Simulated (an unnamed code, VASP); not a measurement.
**Two plane-wave programs on W**

The input INCAR:

```
SYSTEM = W
PREC = Accurate
ENCUT = 520
EDIFF = 1E-6
ISMEAR = 0
SIGMA = 0.15
LREAL = .FALSE.
LASPH = .TRUE.
NELM = 100
ALGO = Fast
ISIF = 2
LWAVE = .FALSE.
LCHARG = .FALSE.
GGA = PS
NBANDS = 13
```

Contents of KPOINTS:

```
regular mesh
0
G
  26 26 26
  0 0 0
```

Contents of POSCAR:

```
W
1.0
   -1.5298647342      1.5298647342      1.5771801384
    1.5298647342     -1.5298647342      1.5771801384
    1.5298647342      1.5298647342     -1.5771801384
W
1
Direct
    0.0000000000      0.0000000000      0.0000000000
```

Input for the unnamed code:

```yaml
crystal:
  lattice:
    - [-1.5298647342, 1.5298647342, 1.5771801384]
    - [1.5298647342, -1.5298647342, 1.5771801384]
    - [1.5298647342, 1.5298647342, -1.5771801384]
  atoms:
    - { symbol: W, position: [0.0, 0.0, 0.0] }
basis:
  ecutwfc: 420
kpoints:
  mp_grid: { grid: [26, 26, 26] }
hamiltonian:
  xc: pbesol
scf:
  occupations: { method: gaussian, width: 0.15 }
output:
  forces: true
  stress: true
  eigenvalues: true
```

Change from the starting cell: strain -0.030 along x and y, +0.000 along z, atoms carried along.

Alike in both runs: task single point; functional PBEsol; k mesh 26 × 26 × 26; occupations gaussian, width 0.15 eV; no spin polarisation.

|  | VASP | unnamed code |
| --- | --- | --- |
| version | VASP 6.6.1 | unnamed code |
| potentials or method | VASP PAW PBE potentials, release 64 (W_sv) | scalar-relativistic, plane waves, PAW |
| plane-wave cutoff (eV) | 520 | 420 |
| valence electrons in the cell | 14 | 14 |

|  | VASP | unnamed code | unnamed code less VASP |
| --- | --- | --- | --- |
| gap on the k mesh at the Fermi level (eV) | none | none | - |
| pressure (GPa) | 23.4 | 22.4 | -1.04 |
| traceless stress, the component that is largest in VASP (GPa) | -7.72 | -7.71 | +0.009 |

VASP's potentials were made for PBE, not for PBEsol. A gap of «none» marks a metal or a gap that the smearing closes. With one functional, cell and mesh, what is left measures potentials, basis and numerics.

Neither program's run includes spin-orbit coupling.

Cost of the runs:

|  | unnamed code | VASP |
| --- | --- | --- |
| wall time | 15 s | not given |
| run on | 2 threads | 1 core |
| processor | Intel Xeon at 2.5 GHz (Skylake/Cascade Lake) | Intel Xeon 8259CL |
| launch command | `dft run input.yaml --threads 2 --pin off --max-ram 5120MiB --backend cpu --events-out ev --progress --plain --runs-dir out` | `mpirun -np 1 vasp_std > vasp.out` |

Each time is that of a single run on a host shared with other jobs, which can slow it. A time includes anything else that the run computed. The unnamed code was a development build.
